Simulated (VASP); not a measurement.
# LiIrS2 (R-3m) in VASP: single point with PBEsol+U

Aim: the single point of LiIrS2 with PBEsol+U.

All numbers are computed with VASP 6.6.1; they aren't measurements. Logs are shortened: lines on timing, memory, paths and dates and some standing lists are left out, and cuts for length are marked.

### Step 1. The cell of the first run

Symmetry: R-3m, No. 166, trigonal system. The conventional cell has a = 3.629 Å, b = 3.629 Å, c = 19.759 Å, α = 90.00°, β = 90.00°, γ = 120.00°. Within 4.0 Å of Li (site symmetry -3m) lie 6 S at 2.88 Å and 6 Li at 3.63 Å and 6 Ir at 3.90 Å. Ir (site symmetry -3m) has 6 S at 2.47 Å within 3.3 Å. S (site symmetry 3m) has 3 Ir at 2.47 Å and 3 Li at 2.88 Å and 3 S at 3.36 Å within 3.4 Å.

### Step 2. Single point, PBEsol+U, collinear spin

INCAR reads:

```
PREC = Accurate
ENCUT = 750
EDIFF = 1E-6
ISMEAR = 0
SIGMA = 0.05
LREAL = False
LASPH = True
NELM = 200
ALGO = Normal
ISIF = 2
LWAVE = False
LCHARG = False
ISPIN = 2
MAGMOM = 0 0 2 2 0 0 0 0
LORBIT = 11
NUPDOWN = 4.0
LMAXMIX = 4
LDAU = True
LDAUTYPE = 2
LDAUL = -1 2 -1
LDAUU = 0 4 0
LDAUJ = 0 0 0
LDAUPRINT = 1
GGA = PS
NBANDS = 38
GGA_COMPAT = False
```

KPOINTS reads:

```
regular mesh
0
Gamma
  6 6 3
```

POSCAR reads:

```
LiIrS2
1.0
    1.8142657300      1.0474668100      6.5864769200
   -1.8142657300      1.0474668100      6.5864769200
    0.0000000000     -4.1898672200     13.1729538400
Li Ir S
2 2 4
Direct
    0.5000000000      0.5000000000      0.2500000000
    0.5000000000      0.5000000000      0.7500000000
    0.0000000000      0.0000000000      0.0000000000
    0.0000000000      0.0000000000      0.5000000000
    0.2667000000      0.2667000000      0.1333500000
    0.7333000000      0.7333000000      0.3666500000
    0.2667000000      0.2667000000      0.6333500000
    0.7333000000      0.7333000000      0.8666500000
```

Potentials or basis: VASP PAW PBE potentials, release 64 (Li_sv, Ir, S).

On the command line:

```console
cat potpaw_PBE.64/Li_sv/POTCAR potpaw_PBE.64/Ir/POTCAR potpaw_PBE.64/S/POTCAR > POTCAR
mpirun -np 1 vasp_std > vasp.out
```

OUTCAR:

```text
PREC = Accurate
   ENCUT = 750
   EDIFF = 1E-6
   ISMEAR = 0
   LREAL = False
   LASPH = True
   NELM = 200
   ISIF = 2
   ISPIN = 2
   LORBIT = 11
   NUPDOWN = 4.0
   GGA = PS

 ion  position               nearest neighbor table
   1  0.500  0.500  0.250-
   2  0.500  0.500  0.750-
   3  0.000  0.000  0.000-   6 2.47   7 2.47   8 2.47   8 2.47   5 2.47   5 2.47
   4  0.000  0.000  0.500-   5 2.47   8 2.47   6 2.47   6 2.47   7 2.47   7 2.47
   5  0.267  0.267  0.133-   4 2.47   3 2.47   3 2.47
   6  0.733  0.733  0.367-   3 2.47   4 2.47   4 2.47
   7  0.267  0.267  0.633-   3 2.47   4 2.47   4 2.47
   8  0.733  0.733  0.867-   4 2.47   3 2.47   3 2.47

  LATTYP: Found a base centered monoclinic cell.
 ALAT       =    13.3384954078
 B/A-ratio  =     0.2720345398
 C/A-ratio  =     0.4711776439
 COS(beta)  =    -0.1570592151

  Lattice vectors:

 A1 = (   1.8142657300,   1.0474668100,   6.5864769200)
 A2 = (  -1.8142657300,   1.0474668100,   6.5864769200)
 A3 = (   0.0000000000,  -6.2848008400,  -0.0000000000)

Analysis of symmetry for initial positions (statically):
=====================================================================
 Subroutine PRICEL returns following result:

  LATTYP: Found a trigonal (rhomboedric) cell.
 ALAT       =     6.9116152291
 COS(alpha) =     0.8621925541
[... 12 lines left out ...]
 Subroutine GETGRP returns: Found  4 space group operations
 (whereof  4 operations were pure point group operations)
 out of a pool of  4 trial point group operations.

The static configuration has the point symmetry C_2h.

Analysis of symmetry for dynamics (positions and initial velocities):
=====================================================================
 Subroutine PRICEL returns following result:

  LATTYP: Found a trigonal (rhomboedric) cell.
 ALAT       =     6.9116152291
 COS(alpha) =     0.8621925541
[... 12 lines left out ...]
 Subroutine GETGRP returns: Found  4 space group operations
 (whereof  4 operations were pure point group operations)
 out of a pool of  4 trial point group operations.

The dynamic configuration has the point symmetry C_2h.

Analysis of structural, dynamic, and magnetic symmetry:
=====================================================================
 Subroutine PRICEL returns following result:

  LATTYP: Found a trigonal (rhomboedric) cell.
 ALAT       =     6.9116152291
 COS(alpha) =     0.8621925541
[... 12 lines left out ...]
 Subroutine GETGRP returns: Found  4 space group operations
 (whereof  4 operations were pure point group operations)
 out of a pool of  4 trial point group operations.

The overall configuration has the point symmetry C_2h.

 Subroutine INISYM returns: Found  4 space group operations
 (whereof  4 operations are pure point group operations),
 and found     2 'primitive' translations

----------------------------------------------------------------------------------------

                                     Primitive cell

  volume of cell :      75.1010

  direct lattice vectors                    reciprocal lattice vectors
     1.814265730  1.047466810  6.586476920     0.275593587  0.159114032  0.050608745
    -1.814265730  1.047466810  6.586476920    -0.275593587  0.159114032  0.050608745
     0.000000000 -2.094933610  6.586476920     0.000000000 -0.318228063  0.050608746
[... 175 lines left out ...]
  o =  0.7003  v =  0.0000  0.0000  0.0000  0.0000  0.0000  0.0000 -0.5385  0.0017 -0.0000  0.8427      0.0000  0.0000  0.0000  0.0000  0.0000  0.0000  0.0000  0.0000  0.0000  0.0000
  o =  0.7210  v =  0.0000  0.0000  0.0000  0.0000  0.0000 -0.0000  0.0010  1.0000  0.0000 -0.0014      0.0000  0.0000  0.0000  0.0000  0.0000  0.0000  0.0000  0.0000  0.0000  0.0000
  o =  0.7780  v = -0.0000 -0.7901 -0.0000 -0.0000 -0.6130  0.0000  0.0000  0.0000  0.0000  0.0000      0.0000  0.0000  0.0000  0.0000  0.0000  0.0000  0.0000  0.0000  0.0000  0.0000
  o =  0.7780  v = -0.6130  0.0000  0.0000 -0.7901  0.0000  0.0000  0.0000  0.0000  0.0000  0.0000      0.0000  0.0000  0.0000  0.0000  0.0000  0.0000  0.0000  0.0000  0.0000  0.0000
  o =  0.9355  v = -0.0000  0.0255 -0.9991  0.0000 -0.0329  0.0000  0.0000  0.0000  0.0000  0.0000      0.0000  0.0000  0.0000  0.0000  0.0000  0.0000  0.0000  0.0000  0.0000  0.0000
  o =  0.9367  v =  0.7901 -0.0000 -0.0000 -0.6130  0.0000  0.0000  0.0000  0.0000  0.0000  0.0000      0.0000  0.0000  0.0000  0.0000  0.0000  0.0000  0.0000  0.0000  0.0000  0.0000
  o =  0.9367  v =  0.0000  0.6125  0.0416 -0.0000 -0.7894  0.0000  0.0000  0.0000  0.0000  0.0000      0.0000  0.0000  0.0000  0.0000  0.0000  0.0000  0.0000  0.0000  0.0000  0.0000

atom =   4  type =  2  l = 2

 onsite density matrix

spin component  1

  0.8771  0.0000  0.0000 -0.0769  0.0000
  0.0000  0.8376  0.0000 -0.0000 -0.0769
  0.0000  0.0000  0.9355  0.0000 -0.0000
 -0.0769 -0.0000  0.0000  0.8377  0.0000
  0.0000 -0.0769 -0.0000  0.0000  0.8771

spin component  2

  0.6207 -0.0000 -0.0000 -0.1245 -0.0000
 -0.0000  0.5054  0.0000  0.0000 -0.1245
 -0.0000  0.0000  0.7210 -0.0000 -0.0000
 -0.1245  0.0000 -0.0000  0.5054 -0.0000
 -0.0000 -0.1245 -0.0000 -0.0000  0.6208

 occupancies and eigenvectors

  o =  0.4259  v =  0.0000  0.0000  0.0000  0.0000  0.0000  0.0000  0.8427 -0.0000 -0.0000  0.5385      0.0000  0.0000  0.0000  0.0000  0.0000  0.0000  0.0000  0.0000  0.0000  0.0000
  o =  0.4259  v =  0.0000  0.0000  0.0000  0.0000  0.0000  0.5385  0.0000  0.0000  0.8426  0.0000      0.0000  0.0000  0.0000  0.0000  0.0000  0.0000  0.0000  0.0000  0.0000  0.0000
  o =  0.7003  v =  0.0000  0.0000  0.0000  0.0000  0.0000 -0.8426  0.0000  0.0000  0.5385  0.0000      0.0000  0.0000  0.0000  0.0000  0.0000  0.0000  0.0000  0.0000  0.0000  0.0000
  o =  0.7003  v =  0.0000  0.0000  0.0000  0.0000  0.0000  0.0000 -0.5385  0.0017 -0.0000  0.8427      0.0000  0.0000  0.0000  0.0000  0.0000  0.0000  0.0000  0.0000  0.0000  0.0000
  o =  0.7210  v =  0.0000  0.0000  0.0000  0.0000  0.0000  0.0000  0.0010  1.0000 -0.0000 -0.0014      0.0000  0.0000  0.0000  0.0000  0.0000  0.0000  0.0000  0.0000  0.0000  0.0000
  o =  0.7780  v =  0.0000 -0.7901 -0.0000 -0.0000 -0.6130  0.0000  0.0000  0.0000  0.0000  0.0000      0.0000  0.0000  0.0000  0.0000  0.0000  0.0000  0.0000  0.0000  0.0000  0.0000
  o =  0.7780  v = -0.6130  0.0000  0.0000 -0.7901  0.0000  0.0000  0.0000  0.0000  0.0000  0.0000      0.0000  0.0000  0.0000  0.0000  0.0000  0.0000  0.0000  0.0000  0.0000  0.0000
  o =  0.9355  v =  0.0000  0.0255 -0.9991 -0.0000 -0.0329  0.0000  0.0000  0.0000  0.0000  0.0000      0.0000  0.0000  0.0000  0.0000  0.0000  0.0000  0.0000  0.0000  0.0000  0.0000
  o =  0.9367  v = -0.7901  0.0000 -0.0000  0.6130 -0.0000  0.0000  0.0000  0.0000  0.0000  0.0000      0.0000  0.0000  0.0000  0.0000  0.0000  0.0000  0.0000  0.0000  0.0000  0.0000
  o =  0.9367  v =  0.0000 -0.6125 -0.0416  0.0000  0.7894  0.0000  0.0000  0.0000  0.0000  0.0000      0.0000  0.0000  0.0000  0.0000  0.0000  0.0000  0.0000  0.0000  0.0000  0.0000

 number of electron      47.9999998 magnetization       4.0000000

 Free energy of the ion-electron system (eV)
  ---------------------------------------------------
  ext. energy  EPLUGINS =         0.00000000
  ---------------------------------------------------
  free energy    TOTEN  =       -35.60775586 eV

  energy without entropy =      -35.59214478  energy(sigma->0) =      -35.59995032

 E-fermi :   3.6781     XC(G=0):  -9.8066

 val. band max:        5.1053590096   @ k =   0.5000   0.3333   0.3333
 cond. band min:       3.6837425468   @ k =   0.5000   0.3333   0.3333
 fundamental gap:     -1.4216164628
 Fermi energy:         5.2675320368

 spin component 1

 k-point     1 :       0.0000    0.0000    0.0000
  band No.  band energies     occupation
      1     -41.7452      1.00000
      2     -41.7437      1.00000
      3     -10.0350      1.00000
      4      -8.7868      1.00000
      5      -8.4331      1.00000
      6      -8.3889      1.00000
[... 1865 lines left out ...]
     35      11.3391      0.00000
     36      11.6153      0.00000

 [... further k-points ...]

 [bands above 36 left out]

------------------------ aborting loop because EDIFF is reached ----------------------------------------

  FORCE on cell =-STRESS in cart. coord.  units (eV):
  Direction    XX          YY          ZZ          XY          YZ          ZX
  --------------------------------------------------------------------------------------
  -------------------------------------------------------------------------------------
  Total       -7.6803544     -7.6849926     -8.7234991      0.0000000     -0.0047994      0.0000000
  in kB      -81.9249632    -81.9744381    -93.0520008      0.0000000     -0.0511942      0.0000000
  external PRESSURE =     -85.6504674 kB  Pullay stress =       0.0000000 kB

 VOLUME and BASIS-vectors are now :
 -----------------------------------------------------------------------------
  energy-cutoff  :      750.00
  volume of cell :      150.20
      direct lattice vectors                 reciprocal lattice vectors
     1.814265730  1.047466810  6.586476920     0.275593587  0.159114032  0.050608745
    -1.814265730  1.047466810  6.586476920    -0.275593587  0.159114032  0.050608745
     0.000000000 -4.189867220 13.172953840     0.000000000 -0.159114032  0.025304373

 POSITION                                       TOTAL-FORCE (eV/Angst)
 -----------------------------------------------------------------------------------
      0.00000      0.00000      9.87972         0.000000     -0.000000     -0.000000
      0.00000     -2.09493     16.46619         0.000000      0.000000     -0.000000
      0.00000      0.00000      0.00000        -0.000000      0.000000     -0.000000
      0.00000     -2.09493      6.58648        -0.000000      0.000000     -0.000000
      0.00000      0.00000      5.26984        -0.000000      0.000022      0.326819
      0.00000      0.00000     14.48959        -0.000000     -0.000022     -0.326819
      0.00000     -2.09493     11.85632        -0.000000      0.000022      0.326819
      0.00000     -2.09493     21.07607        -0.000000     -0.000022     -0.326819
 -----------------------------------------------------------------------------------
    total drift:                                0.000000     -0.000000      0.000000

  FREE ENERGIE OF THE ION-ELECTRON SYSTEM (eV)
  ---------------------------------------------------
  free  energy   TOTEN  =       -35.6077558642 eV

  energy  without entropy=      -35.5921447818  energy(sigma->0) =      -35.59995032

 total charge

# of ion       s       p       d       tot
------------------------------------------
    1        2.006   0.027   0.000   2.033
    2        2.006   0.027   0.000   2.033
    3        0.560   0.517   7.272   8.349
    4        0.560   0.517   7.272   8.349
    5        1.338   2.268   0.000   3.606
    6        1.338   2.268   0.000   3.606
    7        1.338   2.268   0.000   3.606
    8        1.338   2.268   0.000   3.606
--------------------------------------------------
tot         10.483  10.161  14.544  35.188

 magnetization (x)

# of ion       s       p       d       tot
------------------------------------------
    1        0.008   0.008   0.000   0.017
    2        0.008   0.008   0.000   0.017
    3        0.011   0.036   1.380   1.427
    4        0.011   0.036   1.380   1.427
    5        0.022   0.136   0.000   0.158
    6        0.022   0.136   0.000   0.158
    7        0.022   0.136   0.000   0.158
    8        0.022   0.136   0.000   0.158
--------------------------------------------------
tot          0.125   0.633   2.760   3.518
```

Wall time 1.9 h (1 thread of Intel Xeon 8259CL, shared host); peak memory 1.6 GiB.

Results:

```
Free energy                                           : -35.6078 eV
Pressure                                              : -8.6 GPa
Largest force                                         : 0.327 eV/Å
Net moment                                            : 4.00 μB per cell
Site moments                                          : Li +0.02; Ir +1.43; S +0.16 μB
Valence electrons inside the program's atomic spheres : Li 2.03; Ir 8.35; S 3.61
```

Forces in eV/Å, atoms in the order of the input:
```
Li   0.000  0.000  0.000
Li   0.000  0.000  0.000
Ir   0.000  0.000  0.000
Ir   0.000  0.000  0.000
S    0.000  0.000  0.327
S    0.000  0.000 -0.327
S    0.000  0.000  0.327
S    0.000  0.000 -0.327
```

Eigenvalues of the final occupation matrices:
```tsv
site	spin	trace	eigenvalues
site 3 d	1	4.37	0.78 0.78 0.94 0.94 0.94
site 3 d	2	2.97	0.43 0.43 0.70 0.70 0.72
site 4 d	1	4.37	0.78 0.78 0.94 0.94 0.94
site 4 d	2	2.97	0.43 0.43 0.70 0.70 0.72
```

Caveat: the cell stands under tension; the PAW data sets were made with another functional, which shifts forces and pressure a little; spin-orbit coupling is left out, which moves the levels of the heavy elements; the total moment is fixed, so each spin has its own Fermi level and the state may be an excited one.
